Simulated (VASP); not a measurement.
# Si2W (I4/mmm) in VASP: further runs

Si2W is run at these levels: r2SCAN; tasks: single point.

Everything below comes from runs of VASP 6.6.1. Logs are shortened: lines on timing, memory, paths and dates and some standing lists are left out, and cuts for length are marked.

## 1. The cell of the first run

The structure is tetragonal, space group I4/mmm (No. 139). The conventional cell has a = 3.188 Å, b = 3.188 Å, c = 7.762 Å, α = 90.00°, β = 90.00°, γ = 90.00°. Si (site symmetry 4mm) has 9 Si at 2.57 to 3.19 Å and 5 W at 2.59 to 2.60 Å within 3.4 Å. Within 3.4 Å of W (site symmetry 4/mmm) lie 10 Si at 2.59 to 2.60 Å and 4 W at 3.19 Å.

## 2. Single point, r2SCAN (13.15 Å³/atom)

File POSCAR:

```
Si2W
1.0
   -1.5938537666      1.5938537666      3.8810017957
    1.5938537666     -1.5938537666      3.8810017957
    1.5938537666      1.5938537666     -3.8810017957
Si W
2 1
Direct
    0.3344965204      0.3344965204      0.0000000000
    0.6655034796      0.6655034796      0.0000000000
    0.0000000000      0.0000000000      0.0000000000
```

File INCAR.step1:

```
SYSTEM = Si2W
PREC = Accurate
ENCUT = 520
ISMEAR = 0
SIGMA = 0.05
LREAL = .False.
LASPH = .True.
NELM = 60
NBANDS = 18
GGA = PE
ALGO = Normal
EDIFF = 1E-4
LWAVE = .True.
LCHARG = .False.
```

File INCAR.step2:

```
SYSTEM = Si2W
PREC = Accurate
ENCUT = 520
EDIFF = 1E-6
ISMEAR = 0
SIGMA = 0.05
LREAL = .False.
LASPH = .True.
NELM = 60
ALGO = Normal
ISIF = 2
LWAVE = .False.
LCHARG = .False.
METAGGA = R2SCAN
LMIXTAU = .True.
NBANDS = 18
ISTART = 1
```

File KPOINTS:

```
Automatic mesh
0
Gamma
  18 18 18
  0 0 0
```

Potentials or basis: VASP PAW PBE potentials, release 64 (Si, W_sv).

The run is started by

```bash
$ cat potpaw_PBE.64/Si/POTCAR potpaw_PBE.64/W_sv/POTCAR > POTCAR
$ cp INCAR.step1 INCAR
$ mpirun -np 1 vasp_std > vasp.out
$ cp INCAR.step2 INCAR
$ mpirun -np 1 vasp_std > vasp.out
```

OUTCAR:

```text
SYSTEM = Si2W
   PREC = Accurate
   ENCUT = 520
   EDIFF = 1E-6
   ISMEAR = 0
   LREAL = .False.
   LASPH = .True.
   NELM = 60
   ISIF = 2
   METAGGA = R2SCAN
   ISTART = 1

 ion  position               nearest neighbor table
   1  0.334  0.334  0.000-   2 2.57   3 2.59   3 2.59   3 2.59   3 2.59   3 2.60   2 2.61   2 2.61
                             2 2.61   2 2.61
   2  0.666  0.666  0.000-   1 2.57   3 2.59   3 2.59   3 2.59   3 2.59   3 2.60   1 2.61   1 2.61
                             1 2.61   1 2.61
   3  0.000  0.000  0.000-   2 2.59   2 2.59   2 2.59   1 2.59   2 2.59   1 2.59   1 2.59   1 2.59
                             1 2.60   2 2.60

  LATTYP: Found a body centered tetragonal cell.
 ALAT       =     3.1877075332
 C/A-ratio  =     2.4349798438

  Lattice vectors:

 A1 = (  -1.5938537666,   1.5938537666,   3.8810017957)
 A2 = (   1.5938537666,  -1.5938537666,   3.8810017957)
 A3 = (   1.5938537666,   1.5938537666,  -3.8810017957)

Analysis of symmetry for initial positions (statically):
=====================================================================
 Subroutine PRICEL returns:
 Original cell was already a primitive cell.

 Routine SETGRP: Setting up the symmetry group for a
 body centered tetragonal supercell.

 Subroutine GETGRP returns: Found 16 space group operations
 (whereof 16 operations were pure point group operations)
 out of a pool of 16 trial point group operations.

The static configuration has the point symmetry D_4h.

Analysis of symmetry for dynamics (positions and initial velocities):
=====================================================================
 Subroutine PRICEL returns:
 Original cell was already a primitive cell.

 Routine SETGRP: Setting up the symmetry group for a
 body centered tetragonal supercell.

 Subroutine GETGRP returns: Found 16 space group operations
 (whereof 16 operations were pure point group operations)
 out of a pool of 16 trial point group operations.

The dynamic configuration has the point symmetry D_4h.

 Subroutine INISYM returns: Found 16 space group operations
 (whereof 16 operations are pure point group operations),
 and found     1 'primitive' translations

----------------------------------------------------------------------------------------

                                     Primitive cell

  volume of cell :      39.4367

  direct lattice vectors                    reciprocal lattice vectors
    -1.593853767  1.593853767  3.881001796     0.000000000  0.313705065  0.128832715
     1.593853767 -1.593853767  3.881001796     0.313705065  0.000000000  0.128832715
     1.593853767  1.593853767 -3.881001796     0.313705065  0.313705065  0.000000000

  length of vectors
     4.488085850  4.488085850  4.488085850     0.339129380  0.339129380  0.443645958

  position of ions in fractional coordinates (direct lattice)
     0.334496520  0.334496520  0.000000000
     0.665503480  0.665503480  0.000000000
     0.000000000  0.000000000  0.000000000

  ion indices of the primitive-cell ions
   primitive index   ion index
                 1           1
                 2           2
                 3           3

----------------------------------------------------------------------------------------

 KPOINTS: Automatic mesh

Automatic generation of k-mesh.
 Grid dimensions read from file:
 generate k-points for:   18   18   18

 Generating k-lattice:

  Cartesian coordinates                     Fractional coordinates (reciprocal lattice)
     0.000000000  0.017428059  0.007157373     0.055555556  0.000000000  0.000000000
     0.017428059  0.000000000  0.007157373     0.000000000  0.055555556  0.000000000
     0.017428059  0.017428059  0.000000000     0.000000000  0.000000000  0.055555556

  Length of vectors
     0.018840521  0.018840521  0.024646998

  Shift w.r.t. Gamma in fractional coordinates (k-lattice)
     0.000000000  0.000000000  0.000000000

 Subroutine IBZKPT returns following result:
 ===========================================

 Found    480 irreducible k-points:

 Following reciprocal coordinates:
            Coordinates               Weight
  0.000000  0.000000  0.000000      1.000000
  0.055556 -0.000000  0.000000      8.000000
  0.111111 -0.000000  0.000000      8.000000
  0.166667 -0.000000  0.000000      8.000000
  0.222222  0.000000  0.000000      8.000000
  0.277778 -0.000000  0.000000      8.000000
[... 16 lines left out ...]
 -0.277778  0.055556 -0.000000     16.000000
 -0.222222  0.055556  0.000000     16.000000
 [... further k-points ...]
   k-points           NKPTS =    480   k-points in BZ     NKDIM =    480   number of bands    NBANDS=     18
   number of dos      NEDOS =    301   number of ions     NIONS =      3
   total plane-waves  NPLWV =  46656
   dimension x,y,z NGX =    36 NGY =   36 NGZ =   36
   dimension x,y,z NGXF=    72 NGYF=   72 NGZF=   72
   ions per type =               2   1
   NGX,Y,Z   is equivalent  to a cutoff of  13.33, 13.33, 13.33 a.u.
   NGXF,Y,Z  is equivalent  to a cutoff of  26.67, 26.67, 26.67 a.u.
 SYSTEM =  Si2W
   PREC   = accura    normal or accurate (medium, high low for compatibility)
   ISTART =      1    job   : 0-new  1-cont  2-samecut
   ICHARG =      0    charge: 1-file 2-atom 10-const
   ISPIN  =      1    spin polarized calculation?
   LNONCOLLINEAR =      F non collinear calculations
   LSORBIT =      F    spin-orbit coupling
   LASPH  =      T    aspherical Exc in radial PAW
   ENCUT  =  520.0 eV  38.22 Ry    6.18 a.u.   8.34  8.34  8.34*2*pi/ulx,y,z
   NELM   =     60;   NELMIN=  2; NELMDL=  0     # of ELM steps
   EDIFF  = 0.1E-05   stopping-criterion for ELM
   LREAL  =      F    real-space projection
   EDIFFG = 0.1E-04   stopping-criterion for IOM
   NSW    =      0    number of steps for IOM
   IBRION =     -1    ionic relax: 0-MD 1-quasi-New 2-CG
   NFREE  =      0    steps in history (QN), initial steepest desc. (CG)
   ISIF   =      2    stress and relaxation
   ISYM   =      2    0-nonsym 1-usesym 2-fastsym
   POTIM  = 0.5000    time-step for ionic-motion
   TEBEG  =    0.0;   TEEND  =   0.0 temperature during run
   PSTRESS=    0.0 pullay stress
   NELECT =      22.0000    total number of electrons
   NUPDOWN=      -1.0000    fix difference up-down
   EMIN   =  10.00;   EMAX   =-10.00  energy-range for DOS
   EFERMI =   0.00;   METHOD = LEGACY
   ISMEAR =     0;   SIGMA  =   0.05  broadening in eV -4-tet -1-fermi 0-gaus
   EFERMI_NEDOS =   21; number of points for ismear=-14 and -15
   IALGO  =     38    algorithm
   IMIX   =      4    mixing-type and parameters
     AMIX     =   0.40;   BMIX     =  1.00
     AMIX_MAG =   1.60;   BMIX_MAG =  1.00
  volume/ion in A,a.u.               =      13.15        88.71
  Fermi-wavevector in a.u.,A,eV,Ry     =   1.347666  2.546719 24.710935  1.816202
  Thomas-Fermi vector in A             =   2.475398
   LORBIT       =      0    0 simple, 1 ext, 2 COOP (PROOUT), +10 PAW based schemes
   METAGGA = R2SCAN    functional components
   LHFCALC =     F    Hartree Fock is set to
   AEXX    =    0.0000 exact exchange contribution
   IVDW    =     0    specifies the selected vdW correction
   LEPSILON=     F    determine dielectric tensor
   LRPA    =     F    only Hartree local field effects (RPA)
 non-spin polarized calculation
 Gauss-broadening in eV      SIGMA  =   0.05
  energy-cutoff  :      520.00
  volume of cell :       39.44
 maximum number of plane-waves:      1079
 NGX is ok and might be reduce to    36

 number of electron      21.9999999 magnetization

 Free energy of the ion-electron system (eV)
  ---------------------------------------------------
  ext. energy  EPLUGINS =         0.00000000
  ---------------------------------------------------
  free energy    TOTEN  =       -69.80225776 eV

  energy without entropy =      -69.80199284  energy(sigma->0) =      -69.80212530

 E-fermi :  12.3114     XC(G=0): -13.6373

 val. band max:       12.3033986259   @ k =  -0.4444  -0.4444   0.2778
 cond. band min:      12.3177413336   @ k =  -0.3889  -0.4444   0.3889
 fundamental gap:      0.0143427077
 Fermi energy:        12.3114224811

 k-point     1 :       0.0000    0.0000    0.0000
  band No.  band energies     occupation
      1     -63.4095      2.00000
      2     -27.0666      2.00000
      3     -27.0213      2.00000
      4     -27.0213      2.00000
      5      -2.7901      2.00000
      6       4.8816      2.00000
[... 10 lines left out ...]
     17      18.4319      0.00000
     18      18.4319      0.00000

 k-point     2 :       0.0556   -0.0000    0.0000
  band No.  band energies     occupation
      1     -63.4091      2.00000
      2     -27.0660      2.00000
      3     -27.0293      2.00000
      4     -27.0205      2.00000
      5      -2.7262      2.00000
      6       4.8909      2.00000
[... 10 lines left out ...]
     17      18.4356      0.00000
     18      18.6749      0.00000

 k-point     3 :       0.1111   -0.0000    0.0000
  band No.  band energies     occupation
      1     -63.4083      2.00000
      2     -27.0643      2.00000
      3     -27.0523      2.00000
      4     -27.0184      2.00000
      5      -2.5359      2.00000
      6       4.9092      2.00000
[... 10 lines left out ...]
     17      18.4939      0.00000
     18      19.2676      0.00000

 k-point     4 :       0.1667   -0.0000    0.0000
  band No.  band energies     occupation
      1     -63.4069      2.00000
      2     -27.0875      2.00000
      3     -27.0616      2.00000
      4     -27.0151      2.00000
      5      -2.2237      2.00000
      6       4.9017      2.00000
[... 10 lines left out ...]
     17      18.7963      0.00000
     18      20.0746      0.00000

 k-point     5 :       0.2222    0.0000    0.0000
  band No.  band energies     occupation
      1     -63.4053      2.00000
      2     -27.1303      2.00000
      3     -27.0583      2.00000
      4     -27.0111      2.00000
      5      -1.7966      2.00000
      6       4.7897      2.00000
[... 10 lines left out ...]
     17      19.4682      0.00000
     18      21.0346      0.00000

 k-point     6 :       0.2778   -0.0000    0.0000
  band No.  band energies     occupation
      1     -63.4036      2.00000
      2     -27.1755      2.00000
      3     -27.0548      2.00000
      4     -27.0068      2.00000
      5      -1.2644      2.00000
      6       4.4660      2.00000
[... 10 lines left out ...]
     17      20.1087      0.00000
     18      21.6128      0.00000

 k-point     7 :       0.3333   -0.0000    0.0000
  band No.  band energies     occupation
      1     -63.4019      2.00000
      2     -27.2177      2.00000
      3     -27.0516      2.00000
      4     -27.0027      2.00000
      5      -0.6392      2.00000
      6       3.9169      2.00000
[... 10 lines left out ...]
     17      20.0803      0.00000
     18      21.8847      0.00000

 k-point     8 :       0.3889    0.0000    0.0000
  band No.  band energies     occupation
      1     -63.4006      2.00000
      2     -27.2518      2.00000
      3     -27.0489      2.00000
      4     -26.9995      2.00000
      5       0.0634      2.00000
      6       3.2228      2.00000
[... 10 lines left out ...]
     17      19.7861      0.00000
     18      20.8435      0.00000
[... 229 lines left out ...]
     17      19.7911      0.00000
     18      19.9665      0.00000

 k-point    20 :      -0.4444    0.0556    0.0000
  band No.  band energies     occupation
      1     -63.3994      2.00000
      2     -27.2728      2.00000
      3     -27.0460      2.00000
      4     -27.0049      2.00000
      5       0.7657      2.00000
      6       2.5734      2.00000
[... 10 lines left out ...]
     17      19.8230      0.00000
     18      20.5768      0.00000

 k-point    21 :      -0.3889    0.0556   -0.0000
  band No.  band energies     occupation
      1     -63.4003      2.00000
      2     -27.2507      2.00000
      3     -27.0474      2.00000
      4     -27.0070      2.00000
      5       0.0111      2.00000
      6       3.3455      2.00000
[... 10 lines left out ...]
     17      19.9894      0.00000
     18      21.5604      0.00000

 k-point    22 :      -0.3333    0.0556   -0.0000
  band No.  band energies     occupation
      1     -63.4016      2.00000
      2     -27.2166      2.00000
      3     -27.0499      2.00000
      4     -27.0104      2.00000
      5      -0.6817      2.00000
      6       4.0710      2.00000
[... 10 lines left out ...]
     17      20.1983      0.00000
     18      21.1074      0.00000

 k-point    23 :      -0.2778    0.0556   -0.0000
  band No.  band energies     occupation
      1     -63.4033      2.00000
      2     -27.1745      2.00000
      3     -27.0531      2.00000
      4     -27.0144      2.00000
      5      -1.2931      2.00000
      6       4.6929      2.00000
[... 10 lines left out ...]
     17      19.8852      0.00000
     18      20.9233      0.00000

 k-point    24 :      -0.2222    0.0556    0.0000
  band No.  band energies     occupation
      1     -63.4050      2.00000
      2     -27.1293      2.00000
      3     -27.0567      2.00000
      4     -27.0188      2.00000
      5      -1.8089      2.00000
      6       5.0733      2.00000
[... 10 lines left out ...]
     17      19.1109      0.00000
     18      21.0813      0.00000

 [... further k-points ...]
[... 5 lines left out ...]
  --------------------------------------------------------------------------------------
  -------------------------------------------------------------------------------------
  Total        1.3101064      1.3101064      1.2222304      0.0000000      0.0000000     -0.0000000
  in kB       53.2250866     53.2250866     49.6549879      0.0000000      0.0000000     -0.0000000
  external PRESSURE =      52.0350537 kB  Pullay stress =       0.0000000 kB

 VOLUME and BASIS-vectors are now :
 -----------------------------------------------------------------------------
  energy-cutoff  :      520.00
  volume of cell :       39.44
      direct lattice vectors                 reciprocal lattice vectors
    -1.593853767  1.593853767  3.881001796     0.000000000  0.313705065  0.128832715
     1.593853767 -1.593853767  3.881001796     0.313705065  0.000000000  0.128832715
     1.593853767  1.593853767 -3.881001796     0.313705065  0.313705065  0.000000000

 POSITION                                       TOTAL-FORCE (eV/Angst)
 -----------------------------------------------------------------------------------
      0.00000      0.00000      2.59636        -0.000000     -0.000000     -0.015772
      0.00000      0.00000      5.16564         0.000000      0.000000      0.015772
      0.00000      0.00000      0.00000        -0.000000     -0.000000     -0.000000
 -----------------------------------------------------------------------------------
    total drift:                               -0.000000     -0.000000      0.000000

  FREE ENERGIE OF THE ION-ELECTRON SYSTEM (eV)
  ---------------------------------------------------
  free  energy   TOTEN  =       -69.8022577588 eV

  energy  without entropy=      -69.8019928393  energy(sigma->0) =      -69.80212530
```

Wall time 72 min (1 thread of Oxide Virtual Turin-like, shared host); peak memory 0.43 GiB.

Results:

```
Free energy            : -69.8023 eV
Pressure               : 5.2 GPa
Largest force          : 0.016 eV/Å
Band gap on the k mesh : zero (bands 11 and 12 overlap by 1.36 eV)
```

Forces on the atoms (eV/Å):
```
Si   0.000  0.000 -0.016
Si   0.000  0.000  0.016
W    0.000  0.000  0.000
```

Levels at points of the mesh, in eV from the Fermi level:
```tsv
k point	band 7	band 8	band 9	band 10	band 11	band 12	band 13	band 14	band 15	band 16
(0.00, 0.00, 0.00)	-3.86	-3.54	-3.14	-3.14	0.60	3.03	3.15	3.26	3.26	5.08
(0.50, 0.00, 0.00)	-6.16	-5.32	-3.09	-2.99	-0.55	2.94	3.07	4.22	4.97	5.43
(0.50, 0.50, 0.00)	-6.56	-5.72	-5.45	-3.59	-2.02	3.09	3.37	3.51	4.21	4.50
(0.50, 0.50, 0.50)	-4.13	-2.79	-0.99	-0.99	-0.58	-0.58	0.80	4.95	5.81	6.65
```

Caveat: the cell stands under pressure; the PAW data sets were made with another functional, which shifts forces and pressure a little; spin-orbit coupling is left out, which moves the levels of the heavy elements.

## 3. Single point, r2SCAN

This run uses another cell than the first one, of 13.41 Å³/atom.

File POSCAR:

```
Si2W
1.0
   -1.6056357637      1.6056357637      3.9022999490
    1.6056357637     -1.6056357637      3.9022999490
    1.6056357637      1.6056357637     -3.9022999490
Si W
2 1
Direct
    0.3347874975      0.3347874975      0.0000000000
    0.6652125025      0.6652125025      0.0000000000
    0.0000000000      0.0000000000      0.0000000000
```

File INCAR.step1:

```
  PREC = Accurate
  ENCUT = 520
  ISMEAR = 0
  SIGMA = 0.05
  LREAL = False
  LASPH = True
  NELM = 100
  NBANDS = 18
  GGA = PE
  ALGO = Normal
  EDIFF = 1E-4
  LWAVE = True
  LCHARG = False
```

File INCAR.step2:

```
  PREC = Accurate
  ENCUT = 520
  EDIFF = 1E-6
  ISMEAR = 0
  SIGMA = 0.05
  LREAL = False
  LASPH = True
  NELM = 100
  ALGO = Normal
  ISIF = 2
  LWAVE = False
  LCHARG = False
  METAGGA = R2SCAN
  LMIXTAU = True
  NBANDS = 18
  ISTART = 1
```

File KPOINTS:

```
regular mesh
0
Gamma
  18 18 18
```

Potentials or basis: VASP PAW PBE potentials, release 64 (Si, W_sv).

The run is started by

```bash
$ cat potpaw_PBE.64/Si/POTCAR potpaw_PBE.64/W_sv/POTCAR > POTCAR
$ cp INCAR.step1 INCAR
$ mpirun -np 1 vasp_std > vasp.out
$ cp INCAR.step2 INCAR
$ mpirun -np 1 vasp_std > vasp.out
```

Wall time 59 min (1 thread of Oxide Virtual Turin-like, shared host); peak memory 0.43 GiB.

Results (log left out):

| Item | Value |
| --- | --- |
| Free energy | -69.8160 eV |
| Pressure | 0.3 GPa |
| Largest force | 0.005 eV/Å |
| Band gap on the k mesh | zero (bands 11 and 12 overlap by 1.30 eV) |

Forces in eV/Å, atoms in the order of the input:
```
Si   0.000  0.000 -0.005
Si   0.000  0.000  0.005
W    0.000  0.000  0.000
```

Stress tensor (GPa, compression positive):
```
0.35 0.00 0.00
0.00 0.35 0.00
0.00 0.00 0.10
```

Levels at points of the mesh, in eV from the Fermi level:
```
           k point  band 9  band 10  band 11  band 12  band 13  band 14
(0.00, 0.00, 0.00)   -3.08    -3.08     0.57     3.01     3.14     3.17
(0.50, 0.00, 0.00)   -3.04    -2.90    -0.52     2.91     2.98     4.18
(0.50, 0.50, 0.00)   -5.36    -3.49    -2.02     3.04     3.26     3.40
(0.50, 0.50, 0.50)   -0.99    -0.99    -0.56    -0.56     0.76     4.90
```

Caveat: the PAW data sets were made with another functional, which shifts forces and pressure a little; spin-orbit coupling is left out, which moves the levels of the heavy elements.

The gap in the log of VASP goes by the Fermi energy; the results here count the filled bands.